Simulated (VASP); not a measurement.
Write the native input for VASP 6.6.1 that does the following.

```
Task                   : relaxation of cell and atoms
Functional             : PBE
Potentials or basis    : VASP PAW PBE potentials, release 64 (Ta_pv, Br)
Cutoff                 : 600 eV
k mesh                 : 6 × 6 × 6
Occupations            : gaussian, width 0.1 eV
Spin                   : no spin polarisation
Dipole correction      : no
Further INCAR settings : ALGO = Normal; EDIFF = 1e-07; IBRION = 2; EDIFFG = -0.01; NSW = 100; ISIF = 3
```

The structure of Ta3Br2 lies in POSCAR:

```
Ta3Br2
1.0
    3.4298850878      1.9802450787      4.9063185240
   -3.4298850878      1.9802450787      4.9063185240
    0.0000000000     -3.9604901575      4.9063185240
Ta Br
6 4
Direct
    0.9896475080      0.5103524920      0.7500000000
    0.7500000000      0.9896475080      0.5103524920
    0.5103524920      0.7500000000      0.9896475080
    0.0103524920      0.4896475080      0.2500000000
    0.2500000000      0.0103524920      0.4896475080
    0.4896475080      0.2500000000      0.0103524920
    0.9018329319      0.9018329319      0.9018329319
    0.5981670681      0.5981670681      0.5981670681
    0.0981670681      0.0981670681      0.0981670681
    0.4018329319      0.4018329319      0.4018329319
```

These files were run (other wordings do the same):

INCAR

```
SYSTEM = Ta3Br2
PREC = Accurate
ENCUT = 600
EDIFF = 1E-7
ISMEAR = 0
SIGMA = 0.1
LREAL = .False.
LASPH = .True.
NELM = 60
ALGO = Normal
ISIF = 3
LWAVE = .False.
LCHARG = .False.
GGA = PE
IBRION = 2
NSW = 100
EDIFFG = -0.01
```

KPOINTS

```
Automatic mesh
0
Gamma
  6 6 6
  0 0 0
```

Potentials or basis: VASP PAW PBE potentials, release 64 (Ta_pv, Br).

Command:

```console
$ cat potpaw_PBE.64/Ta_pv/POTCAR potpaw_PBE.64/Br/POTCAR > POTCAR
$ mpirun -np 1 vasp_std > vasp.out
```

Results of the run:

```
Relaxed volume                        : 20.10 Å³/atom
Relaxed cell                          : a = 6.321 Å, b = 6.321 Å, c = 6.321 Å, α = 65.79°, β = 65.79°, γ = 65.79°
Space group after relaxing (to 0.1 Å) : R-3c (No. 167)
Energy gained by relaxing             : 0.6 meV/atom
Ionic steps                           : 7
Pressure after relaxing               : 0.0 GPa
Largest force after relaxing          : 0.006 eV/Å
Band gap on the k mesh                : zero (bands 47 and 48 overlap by 1.14 eV)
```

Caveat: spin-orbit coupling is left out, which moves the levels of the heavy elements.

Run time: 34 min on 1 thread of Intel(R) Xeon(R) Platinum 8488C (Sapphire Rapids) (shared host), peak memory 0.58 GiB.
